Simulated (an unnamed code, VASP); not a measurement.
**Two plane-wave programs on MgIF**

File POSCAR:

```
MgIF
1.0
    3.7136411661      0.0000000000      0.0000000000
   -1.8568205830      3.2161075904      0.0000000000
    0.0000000000      0.0000000000     29.2555049944
Mg F I
1 1 1
Direct
    0.0000000000      0.0000000000      0.3194890885
    0.3333333333      0.6666666667      0.3460913334
    0.6666666667      0.3333333333      0.2573228063
```

Contents of INCAR.step1:

```
ALGO = Normal
DIPOL = 0.5 0.5 0.308
EDIFF = 1E-4
ENCUT = 520
GGA = PE
IDIPOL = 3
ISMEAR = 0
LASPH = True
LCHARG = False
LDIPOL = True
LREAL = False
LWAVE = True
NBANDS = 15
NELM = 60
PREC = Accurate
SIGMA = 0.01
```

File INCAR.step2:

```
ALGO = Normal
DIPOL = 0.5 0.5 0.308
EDIFF = 1E-6
ENCUT = 520
IDIPOL = 3
ISIF = 2
ISMEAR = 0
ISTART = 1
LASPH = True
LCHARG = False
LDIPOL = True
LMIXTAU = True
LREAL = False
LWAVE = False
METAGGA = R2SCAN
NBANDS = 15
NELM = 60
PREC = Accurate
SIGMA = 0.01
```

The input KPOINTS:

```
k-points
0
Gamma
  12 12 1
```

Input for the unnamed code:

```yaml
crystal:
  lattice:
    - [3.7136411661, 0.0, 0.0]
    - [-1.856820583, 3.2161075904, 0.0]
    - [0.0, 0.0, 29.2555049944]
  atoms:
    - { symbol: Mg, position: [0.0, 0.0, 0.3194890885] }
    - { symbol: F, position: [0.3333333333, 0.6666666667, 0.3460913334] }
    - { symbol: I, position: [0.6666666667, 0.3333333333, 0.2573228063] }
  periodic: [true, true, false]
kpoints:
  mp_grid: { grid: [12, 12, 1] }
  band_path:
    path: [[0.0, 0.0, 0.0], [0.5, 0.0, 0.0], [0.3333333333, 0.3333333333, 0.0]]
    npoints: 1
hamiltonian:
  xc: r2scan
scf:
  occupations: { method: fixed }
  n_extra_bands: 4
output:
  forces: true
  stress: true
  eigenvalues: true
```

Alike in both runs: task single point; functional r2SCAN; k mesh 12 × 12 × 1; no spin polarisation.

|  | VASP | unnamed code |
| --- | --- | --- |
| version | VASP 6.6.1 | unnamed code |
| potentials or method | VASP PAW PBE potentials, release 64 (Mg, F, I) | plane waves, PAW |
| plane-wave cutoff (eV) | 520 | 500 |
| occupations | gaussian, width 0.01 eV | fixed |
| valence electrons in the cell | 16 | 34 |

VASP gave:

| Property | Result |
| --- | --- |
| gap on the k mesh at the Fermi level (eV) | 1.97 |
| rms of the force components (eV/Å) | 0.012 |

Q: Which values does the unnamed code return?

A: gap on the k mesh at the Fermi level (eV): 2.00; rms of the force components (eV/Å): 0.000.

VASP's potentials were made for PBE, not for r2SCAN. Atom by atom the forces differ by 0.011 eV/Å (rms over components). VASP's potentials hold 16 valence electrons a cell and the unnamed code's 34, so a difference there can come from the potentials and not from the codes.

Neither program's run includes spin-orbit coupling.

Cost of the runs:

- unnamed code: 4.1 s of wall time on 4 threads of an AMD EPYC 9R45 (Zen 5), started by `dft run input.yaml --threads 4 --pin off --max-ram 5529MiB --backend cpu --events-out ev --progress --plain --runs-dir out`.

Each time is that of a single run on a host shared with other jobs, which can slow it. A time includes anything else that the run computed. The unnamed code was a development build. These times show the scale of the cost.
